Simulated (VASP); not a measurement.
Set up this calculation in VASP 6.6.1, as the native input.

- Task: single point
- Functional: LDA
- Potentials or basis: VASP PAW LDA potentials, release 64 (W_sv, C, F)
- Cutoff: 520 eV
- k mesh: 3 × 3 × 1
- Occupations: fermi-dirac, width 0.15 eV
- Spin: no spin polarisation
- Dipole correction: no
- Further INCAR settings: LREAL = Auto; ALGO = Normal; EDIFF = 1e-07; NBANDS = 117

The structure of W9C8F6 lies in POSCAR:

```
W9C8F6
1.0
    5.8006000000      0.0000000000      0.0000000000
   -2.9003000000      5.0234670000      0.0000000000
    0.0000000000      0.0000000000     17.2466500000
W C F
9 8 6
Direct
    0.0000000000      0.0000000000      0.0579822748
    0.0128447778      0.0213796567      0.2235042747
   -0.0000119541      0.4999933313      0.0579822748
    0.0033972632      0.5082943712      0.2293025022
    0.5000000000      0.0000000000      0.0579822748
    0.4937381458     -0.0122823540      0.2354602198
    0.5000052854      0.4999933313      0.0579822748
    0.5186169065      0.5254936481      0.2256206278
    0.0642005298      0.8198122930      0.5155551948
    0.3288405639      0.1431481485      0.1388559517
    0.3219303784      0.1115365145      0.2944803773
    0.3202003528      0.6525373811      0.1351740773
    0.3438812012      0.6407327847      0.3055144042
    0.8448578515      0.1871814824      0.1265927006
    0.8727310778      0.2072074924      0.2988638373
    0.8461444575      0.6969091267      0.1404214732
    0.8513379900      0.6891256576      0.2831332462
    0.2566322302      0.9184294433      0.4249346975
    0.1259869563      1.1703271864      0.5084987519
   -0.2880331946      0.6864581772      0.4967863324
   -0.0173461969      0.4897016343      0.4980271531
    0.4147239952      0.9203006609      0.5565486631
    0.0086224593      0.8226788391      0.6247532129
```

The input as run:

INCAR

```
SYSTEM = W9C8F6
  PREC = Accurate
  ENCUT = 520
  EDIFF = 1E-7
  ISMEAR = -1
  SIGMA = 0.15
  LREAL = Auto
  LASPH = .True.
  NELM = 60
  ALGO = Normal
  ISIF = 2
  LWAVE = .False.
  LCHARG = .False.
  GGA = CA
  NBANDS = 117
```

KPOINTS

```
Automatic mesh
0
Gamma
  3 3 1
  0 0 0
```

Potentials or basis: VASP PAW LDA potentials, release 64 (W_sv, C, F).

Launch:

```bash
$ cat potpaw_LDA.64/W_sv/POTCAR potpaw_LDA.64/C/POTCAR potpaw_LDA.64/F/POTCAR > POTCAR
$ mpirun -np 1 vasp_std > vasp.out
```

It gave:

```yaml
Largest_force: 6.543 eV/Å
Band_gap_on_the_k_mesh: zero (bands 100 and 101 overlap by 0.80 eV)
```

Caveat: the k points lie up to 0.42 Å⁻¹ apart, too coarse for converged energies and pressures of a metal; the atoms stand as in a frame of molecular dynamics; there is no dipole correction, which matters where the two faces differ; spin-orbit coupling is left out, which moves the levels of the heavy elements.

It took 17 min on 1 thread of Intel(R) Xeon(R) Platinum 8488C (Sapphire Rapids) (shared host), peak memory 0.55 GiB.
